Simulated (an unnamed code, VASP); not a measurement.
# Two plane-wave programs on GaSb

File INCAR:

```
ALGO = Normal ; EDIFF = 1E-6
EDIFFG = -0.015 ; ENCUT = 600
GGA = PE ; IBRION = 2
ISIF = 3 ; ISMEAR = 0
LASPH = True ; LCHARG = False
LREAL = False ; LWAVE = False
NELM = 100 ; NSW = 80
PREC = Accurate ; SIGMA = 0.1
```

File KPOINTS:

```
k-points
0
Gamma
  6 6 6
```

The input POSCAR:

```
GaSb
1.0
   -5.8271595117      0.0000000000      0.0000000000
    0.0000000000      0.0000000000      5.8271595117
    0.0000000000      5.8271595117      0.0000000000
Ga Sb
4 4
Direct
    0.5000000000      0.0000000000      0.0000000000
    0.5000000000      0.5000000000      0.0000000000
    0.0000000000      0.0000000000      0.5000000000
    0.0000000000      0.5000000000      0.5000000000
    0.5000000000      0.0000000000      0.5000000000
    0.5000000000      0.5000000000      0.5000000000
    0.0000000000      0.0000000000      0.0000000000
    0.0000000000      0.5000000000      0.0000000000
```

Input for the unnamed code:

```yaml
crystal:
  lattice:
    - [-5.8271595117, 0.0, 0.0]
    - [0.0, 0.0, 5.8271595117]
    - [0.0, 5.8271595117, 0.0]
  atoms:
    - { symbol: Ga, position: [0.5, 0.0, 0.0] }
    - { symbol: Ga, position: [0.5, 0.5, 0.0] }
    - { symbol: Sb, position: [0.5, 0.0, 0.5] }
    - { symbol: Sb, position: [0.5, 0.5, 0.5] }
    - { symbol: Sb, position: [0.0, 0.0, 0.0] }
    - { symbol: Sb, position: [0.0, 0.5, 0.0] }
    - { symbol: Ga, position: [0.0, 0.0, 0.5] }
    - { symbol: Ga, position: [0.0, 0.5, 0.5] }
basis:
  ecutwfc: 420
kpoints:
  mp_grid: { grid: [6, 6, 6] }
hamiltonian:
  xc: pbe
scf:
  occupations: { method: gaussian, width: 0.1 }
output:
  forces: true
  stress: true
  eigenvalues: true
relax:
  adjacent_minimum: "off"
  f_tol: 0.015
  max_steps: 60
  cell: { stress_tol: 0.15 }
```

Alike in both runs: task relaxation of cell and atoms; functional PBE; k mesh 6 × 6 × 6; occupations gaussian, width 0.1 eV; no spin polarisation.

|  | VASP | unnamed code |
| --- | --- | --- |
| version | VASP 6.6.1 | unnamed code |
| potentials or method | VASP PAW PBE potentials, release 64 (Ga_d, Sb) | scalar-relativistic, plane waves, PAW |
| plane-wave cutoff (eV) | 600 | 420 |
| valence electrons in the cell | 72 | 112 |

|  | VASP | unnamed code | unnamed code less VASP |
| --- | --- | --- | --- |
| gap on the k mesh at the Fermi level, each at its own relaxed structure (eV) | none | none | - |
| relaxed volume (Å³/atom) | 25.12 | 25.10 | -0.019 |

A gap of «none» marks a metal or a gap that the smearing closes. VASP's potentials hold 72 valence electrons a cell and the unnamed code's 112, so a difference there can come from the potentials and not from the codes.

Spin-orbit coupling is off throughout.

Cost of the runs:

- unnamed code: 254 s of wall time on 1 thread of an Arm Neoverse V1, started by `dft run input.yaml --threads 1 --pin off --max-ram 2560MiB --backend cpu --events-out ev --progress --plain --runs-dir out`.

Each time is that of a single run on a host shared with other jobs, which can slow it. The unnamed code's time covers its whole relaxation, of 6 steps. The unnamed code was a development build.
